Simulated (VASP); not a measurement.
# KTaO3 (R-3m) in VASP: a series of runs

The runs below take KTaO3 through single point, with r2SCAN.

Program: VASP 6.6.1. These are calculated values, not measurements. Logs are shortened: lines on timing, memory, paths and dates and some standing lists are left out, and cuts for length are marked.

## (1) The cell of the first run

The structure is trigonal, space group R-3m (No. 166). Conventional cell: a = 5.030 Å, b = 5.030 Å, c = 8.686 Å, α = 90.00°, β = 90.00°, γ = 120.00°. K (site symmetry -3m) has 12 O at 2.51 to 3.24 Å and 6 Ta at 3.24 Å within 3.3 Å. Within 2.7 Å of Ta (site symmetry -3m) lie 6 O at 2.05 Å. O (site symmetry 2/m) has 2 Ta at 2.05 Å and 2 K at 2.51 Å and 4 O at 2.51 Å within 2.7 Å.

## (2) Single point, r2SCAN

Input file POSCAR:

```
KTaO3
1.0
    4.0427905192      0.4860833176      0.4860833176
    0.4860833176      4.0427905192      0.4860833176
    0.4860833176      0.4860833176      4.0427905192
K Ta O
1 1 3
Direct
    0.5000000000      0.5000000000      0.5000000000
    0.0000000000      0.0000000000      0.0000000000
    0.5000000000      0.0000000000      0.0000000000
    0.0000000000      0.5000000000      0.0000000000
    0.0000000000      0.0000000000      0.5000000000
```

Input file INCAR.step1:

```
SYSTEM = KTaO3
ALGO = Normal ; EDIFF = 1E-4
ENCUT = 520 ; GGA = PE
ISMEAR = 0 ; LASPH = .True.
LCHARG = .False. ; LREAL = .False.
LWAVE = .True. ; NBANDS = 27
NELM = 80 ; PREC = Accurate
SIGMA = 0.05
```

Input file INCAR.step2:

```
SYSTEM = KTaO3
ALGO = Normal ; EDIFF = 1E-7
ENCUT = 520 ; ISIF = 2
ISMEAR = 0 ; ISTART = 1
LASPH = .True. ; LCHARG = .False.
LMIXTAU = .True. ; LREAL = .False.
LWAVE = .False. ; METAGGA = R2SCAN
NBANDS = 27 ; NELM = 80
PREC = Accurate ; SIGMA = 0.05
```

Input file KPOINTS:

```
k-points
0
Gamma
  6 6 6
  0 0 0
```

Potentials or basis: VASP PAW PBE potentials, release 64 (K_sv, Ta_pv, O).

Run with:

```
> cat potpaw_PBE.64/K_sv/POTCAR potpaw_PBE.64/Ta_pv/POTCAR potpaw_PBE.64/O/POTCAR > POTCAR
> cp INCAR.step1 INCAR
> mpirun -np 1 vasp_std > vasp.out
> cp INCAR.step2 INCAR
> mpirun -np 1 vasp_std > vasp.out
```

OUTCAR:

```text
SYSTEM = KTaO3
   EDIFF = 1E-7
   ENCUT = 520
   ISIF = 2
   ISMEAR = 0
   ISTART = 1
   LASPH = .True.
   LREAL = .False.
   METAGGA = R2SCAN
   NELM = 80
   PREC = Accurate

 ion  position               nearest neighbor table
   1  0.500  0.500  0.500-   3 2.51   4 2.51   3 2.51   5 2.51   4 2.51   5 2.51   2 3.24   2 3.24
                             2 3.24   2 3.24   2 3.24   2 3.24
   2  0.000  0.000  0.000-   3 2.05   4 2.05   5 2.05   5 2.05   4 2.05   3 2.05   1 3.24   1 3.24
                             1 3.24   1 3.24   1 3.24   1 3.24
   3  0.500  0.000  0.000-   2 2.05   2 2.05   1 2.51   1 2.51
   4  0.000  0.500  0.000-   2 2.05   2 2.05   1 2.51   1 2.51
   5  0.000  0.000  0.500-   2 2.05   2 2.05   1 2.51   1 2.51

  LATTYP: Found a trigonal (rhomboedric) cell.
 ALAT       =     4.1008181093
 COS(alpha) =     0.2477620922

  Lattice vectors:

 A1 = (   4.0427905192,   0.4860833176,   0.4860833176)
 A2 = (   0.4860833176,   4.0427905192,   0.4860833176)
 A3 = (   0.4860833176,   0.4860833176,   4.0427905192)

Analysis of symmetry for initial positions (statically):
=====================================================================
 Subroutine PRICEL returns:
 Original cell was already a primitive cell.

 Routine SETGRP: Setting up the symmetry group for a
 trigonal (rhombohedral) supercell.

 Subroutine GETGRP returns: Found 12 space group operations
 (whereof 12 operations were pure point group operations)
 out of a pool of 12 trial point group operations.

The static configuration has the point symmetry D_3d.

Analysis of symmetry for dynamics (positions and initial velocities):
=====================================================================
 Subroutine PRICEL returns:
 Original cell was already a primitive cell.

 Routine SETGRP: Setting up the symmetry group for a
 trigonal (rhombohedral) supercell.

 Subroutine GETGRP returns: Found 12 space group operations
 (whereof 12 operations were pure point group operations)
 out of a pool of 12 trial point group operations.

The dynamic configuration has the point symmetry D_3d.

 Subroutine INISYM returns: Found 12 space group operations
 (whereof 12 operations are pure point group operations),
 and found     1 'primitive' translations

----------------------------------------------------------------------------------------

                                     Primitive cell

  volume of cell :      63.4400

  direct lattice vectors                    reciprocal lattice vectors
     4.042790519  0.486083318  0.486083318     0.253907121 -0.027251811 -0.027251811
     0.486083318  4.042790519  0.486083318    -0.027251811  0.253907121 -0.027251811
     0.486083318  0.486083318  4.042790519    -0.027251811 -0.027251811  0.253907121

  length of vectors
     4.100818109  4.100818109  4.100818109     0.256815398  0.256815398  0.256815398

  position of ions in fractional coordinates (direct lattice)
     0.500000000  0.500000000  0.500000000
     0.000000000  0.000000000  0.000000000
     0.500000000  0.000000000  0.000000000
     0.000000000  0.500000000  0.000000000
     0.000000000  0.000000000  0.500000000

  ion indices of the primitive-cell ions
   primitive index   ion index
                 1           1
                 2           2
                 3           3
                 4           4
                 5           5

----------------------------------------------------------------------------------------

 KPOINTS: k-points

Automatic generation of k-mesh.
 Grid dimensions read from file:
 generate k-points for:    6    6    6

 Generating k-lattice:

  Cartesian coordinates                     Fractional coordinates (reciprocal lattice)
     0.042317854 -0.004541969 -0.004541969     0.166666667  0.000000000  0.000000000
    -0.004541969  0.042317854 -0.004541969     0.000000000  0.166666667  0.000000000
    -0.004541969 -0.004541969  0.042317854     0.000000000  0.000000000  0.166666667

  Length of vectors
     0.042802566  0.042802566  0.042802566

  Shift w.r.t. Gamma in fractional coordinates (k-lattice)
     0.000000000  0.000000000  0.000000000

 Subroutine IBZKPT returns following result:
 ===========================================

 Found     32 irreducible k-points:

 Following reciprocal coordinates:
            Coordinates               Weight
  0.000000  0.000000  0.000000      1.000000
  0.166667 -0.000000 -0.000000      6.000000
  0.333333  0.000000  0.000000      6.000000
  0.500000  0.000000  0.000000      3.000000
  0.166667  0.166667 -0.000000      6.000000
  0.333333  0.166667 -0.000000     12.000000
[... 16 lines left out ...]
  0.500000  0.500000  0.166667      6.000000
 -0.333333  0.500000  0.166667     12.000000
 [... further k-points ...]
   k-points           NKPTS =     32   k-points in BZ     NKDIM =     32   number of bands    NBANDS=     27
   number of dos      NEDOS =    301   number of ions     NIONS =      5
   total plane-waves  NPLWV =  27000
   dimension x,y,z NGX =    30 NGY =   30 NGZ =   30
   dimension x,y,z NGXF=    60 NGYF=   60 NGZF=   60
   ions per type =               1   1   3
   NGX,Y,Z   is equivalent  to a cutoff of  12.16, 12.16, 12.16 a.u.
   NGXF,Y,Z  is equivalent  to a cutoff of  24.32, 24.32, 24.32 a.u.
 SYSTEM =  KTaO3
   PREC   = accura    normal or accurate (medium, high low for compatibility)
   ISTART =      1    job   : 0-new  1-cont  2-samecut
   ICHARG =      0    charge: 1-file 2-atom 10-const
   ISPIN  =      1    spin polarized calculation?
   LNONCOLLINEAR =      F non collinear calculations
   LSORBIT =      F    spin-orbit coupling
   LASPH  =      T    aspherical Exc in radial PAW
   ENCUT  =  520.0 eV  38.22 Ry    6.18 a.u.   7.62  7.62  7.62*2*pi/ulx,y,z
   NELM   =     80;   NELMIN=  2; NELMDL=  0     # of ELM steps
   EDIFF  = 0.1E-06   stopping-criterion for ELM
   LREAL  =      F    real-space projection
   EDIFFG = 0.1E-05   stopping-criterion for IOM
   NSW    =      0    number of steps for IOM
   IBRION =     -1    ionic relax: 0-MD 1-quasi-New 2-CG
   NFREE  =      0    steps in history (QN), initial steepest desc. (CG)
   ISIF   =      2    stress and relaxation
   ISYM   =      2    0-nonsym 1-usesym 2-fastsym
   POTIM  = 0.5000    time-step for ionic-motion
   TEBEG  =    0.0;   TEEND  =   0.0 temperature during run
   PSTRESS=    0.0 pullay stress
   NELECT =      38.0000    total number of electrons
   NUPDOWN=      -1.0000    fix difference up-down
   EMIN   =  10.00;   EMAX   =-10.00  energy-range for DOS
   EFERMI =   0.00;   METHOD = LEGACY
   ISMEAR =     0;   SIGMA  =   0.05  broadening in eV -4-tet -1-fermi 0-gaus
   EFERMI_NEDOS =   21; number of points for ismear=-14 and -15
   IALGO  =     38    algorithm
   IMIX   =      4    mixing-type and parameters
     AMIX     =   0.40;   BMIX     =  1.00
     AMIX_MAG =   1.60;   BMIX_MAG =  1.00
  volume/ion in A,a.u.               =      12.69        85.62
  Fermi-wavevector in a.u.,A,eV,Ry     =   1.380008  2.607837 25.911228  1.904422
  Thomas-Fermi vector in A             =   2.504925
   LORBIT       =      0    0 simple, 1 ext, 2 COOP (PROOUT), +10 PAW based schemes
   METAGGA = R2SCAN    functional components
   LHFCALC =     F    Hartree Fock is set to
   AEXX    =    0.0000 exact exchange contribution
   IVDW    =     0    specifies the selected vdW correction
   LEPSILON=     F    determine dielectric tensor
   LRPA    =     F    only Hartree local field effects (RPA)
 non-spin polarized calculation
 Gauss-broadening in eV      SIGMA  =   0.05
  energy-cutoff  :      520.00
  volume of cell :       63.44
 maximum number of plane-waves:      1733
   NGX = 15   NGY = 15   NGZ = 15

 number of electron      38.0000029 magnetization

 Free energy of the ion-electron system (eV)
  ---------------------------------------------------
  ext. energy  EPLUGINS =         0.00000000
  ---------------------------------------------------
  free energy    TOTEN  =       -83.62500955 eV

  energy without entropy =      -83.62500955  energy(sigma->0) =      -83.62500955

 E-fermi :   2.7440     XC(G=0): -11.5493

 val. band max:        2.5044074244   @ k =   0.5000   0.5000   0.5000
 cond. band min:       3.2324145601   @ k =   0.0000   0.0000   0.0000
 fundamental gap:      0.7280071357
 Fermi energy:         2.7439797394

 k-point     1 :       0.0000    0.0000    0.0000
  band No.  band energies     occupation
      1     -34.2386      2.00000
      2     -34.2386      2.00000
      3     -33.9174      2.00000
      4     -26.9127      2.00000
      5     -16.8988      2.00000
      6     -15.7681      2.00000
[... 19 lines left out ...]
     26      10.8995      0.00000
     27      10.8995      0.00000

 k-point     2 :       0.1667   -0.0000   -0.0000
  band No.  band energies     occupation
      1     -34.2474      2.00000
      2     -34.2380      2.00000
      3     -33.9253      2.00000
      4     -26.9039      2.00000
      5     -16.8347      2.00000
      6     -15.7778      2.00000
[... 19 lines left out ...]
     26      11.0005      0.00000
     27      11.1538      0.00000

 k-point     3 :       0.3333    0.0000    0.0000
  band No.  band energies     occupation
      1     -34.2663      2.00000
      2     -34.2369      2.00000
      3     -33.9396      2.00000
      4     -26.8863      2.00000
      5     -16.7790      2.00000
      6     -15.7971      2.00000
[... 19 lines left out ...]
     26      10.7475      0.00000
     27      12.0510      0.00000

 k-point     4 :       0.5000    0.0000    0.0000
  band No.  band energies     occupation
      1     -34.2763      2.00000
      2     -34.2364      2.00000
      3     -33.9460      2.00000
      4     -26.8776      2.00000
      5     -16.7802      2.00000
      6     -15.8067      2.00000
[... 19 lines left out ...]
     26      10.3678      0.00000
     27      13.0021      0.00000

 k-point     5 :       0.1667    0.1667   -0.0000
  band No.  band energies     occupation
      1     -34.2501      2.00000
      2     -34.2424      2.00000
      3     -33.9337      2.00000
      4     -26.9002      2.00000
      5     -16.7359      2.00000
      6     -15.7620      2.00000
[... 19 lines left out ...]
     26      11.0907      0.00000
     27      11.4079      0.00000

 k-point     6 :       0.3333    0.1667   -0.0000
  band No.  band energies     occupation
      1     -34.2666      2.00000
      2     -34.2428      2.00000
      3     -33.9484      2.00000
      4     -26.8865      2.00000
      5     -16.6221      2.00000
      6     -15.7673      2.00000
[... 444 lines left out ...]
      1     -34.2738      2.00000
      2     -34.2572      2.00000
      3     -33.9733      2.00000
      4     -26.8719      2.00000
      5     -16.2725      2.00000
      6     -15.6591      2.00000
[... 19 lines left out ...]
     26      11.9007      0.00000
     27      12.0881      0.00000

 k-point    22 :      -0.1667    0.3333    0.1667
  band No.  band energies     occupation
      1     -34.2674      2.00000
      2     -34.2494      2.00000
      3     -33.9570      2.00000
      4     -26.8787      2.00000
      5     -16.4572      2.00000
      6     -15.8351      2.00000
[... 19 lines left out ...]
     26      11.2712      0.00000
     27      12.0693      0.00000

 k-point    23 :       0.5000    0.5000    0.1667
  band No.  band energies     occupation
      1     -34.2837      2.00000
      2     -34.2618      2.00000
      3     -33.9884      2.00000
      4     -26.8703      2.00000
      5     -16.0334      2.00000
      6     -15.5932      2.00000
[... 19 lines left out ...]
     26      12.2621      0.00000
     27      12.3702      0.00000

 k-point    24 :      -0.3333    0.5000    0.1667
  band No.  band energies     occupation
      1     -34.2796      2.00000
      2     -34.2590      2.00000
      3     -33.9806      2.00000
      4     -26.8707      2.00000
      5     -16.0575      2.00000
      6     -15.7989      2.00000
[... 19 lines left out ...]
     26      12.0721      0.00000
     27      12.2802      0.00000

 [... further k-points ...]

------------------------ aborting loop because EDIFF is reached ----------------------------------------

  FORCE on cell =-STRESS in cart. coord.  units (eV):
  Direction    XX          YY          ZZ          XY          YZ          ZX
  --------------------------------------------------------------------------------------
  -------------------------------------------------------------------------------------
  Total        0.3410421      0.3410421      0.3410421    -10.7624498    -10.7624498    -10.7624498
  in kB        8.6130128      8.6130128      8.6130128   -271.8055156   -271.8055156   -271.8055156
  external PRESSURE =       8.6130128 kB  Pullay stress =       0.0000000 kB

 VOLUME and BASIS-vectors are now :
 -----------------------------------------------------------------------------
  energy-cutoff  :      520.00
  volume of cell :       63.44
      direct lattice vectors                 reciprocal lattice vectors
     4.042790519  0.486083318  0.486083318     0.253907121 -0.027251811 -0.027251811
     0.486083318  4.042790519  0.486083318    -0.027251811  0.253907121 -0.027251811
     0.486083318  0.486083318  4.042790519    -0.027251811 -0.027251811  0.253907121

 POSITION                                       TOTAL-FORCE (eV/Angst)
 -----------------------------------------------------------------------------------
      2.50748      2.50748      2.50748         0.000000      0.000000      0.000000
      0.00000      0.00000      0.00000         0.000000      0.000000     -0.000000
      2.02140      0.24304      0.24304        -0.000000     -0.000000      0.000000
      0.24304      2.02140      0.24304        -0.000000     -0.000000     -0.000000
      0.24304      0.24304      2.02140         0.000000     -0.000000     -0.000000
 -----------------------------------------------------------------------------------
    total drift:                                0.000000     -0.000000      0.000000

  FREE ENERGIE OF THE ION-ELECTRON SYSTEM (eV)
  ---------------------------------------------------
  free  energy   TOTEN  =       -83.6250095478 eV

  energy  without entropy=      -83.6250095478  energy(sigma->0) =      -83.62500955
```

It took 93 s on 1 thread of Intel Xeon 6975P-C (Granite Rapids), shared host; peak memory 0.2 GiB.

What came out:

```
Free energy            : -83.6250 eV
Pressure               : 0.9 GPa
Band gap on the k mesh : 0.73 eV (least direct gap 0.85 eV)
```

Stress tensor (GPa, compression positive):
```
  0.86 -27.18 -27.18
-27.18   0.86 -27.18
-27.18 -27.18   0.86
```

Caveat: the PAW data sets were made with another functional, which shifts forces and pressure a little; spin-orbit coupling is left out, which moves the levels of the heavy elements. A k mesh can miss the band edges.

(Continued in part 2 of 2.)

The gap in the log of VASP goes by the Fermi energy; the results here count the filled bands.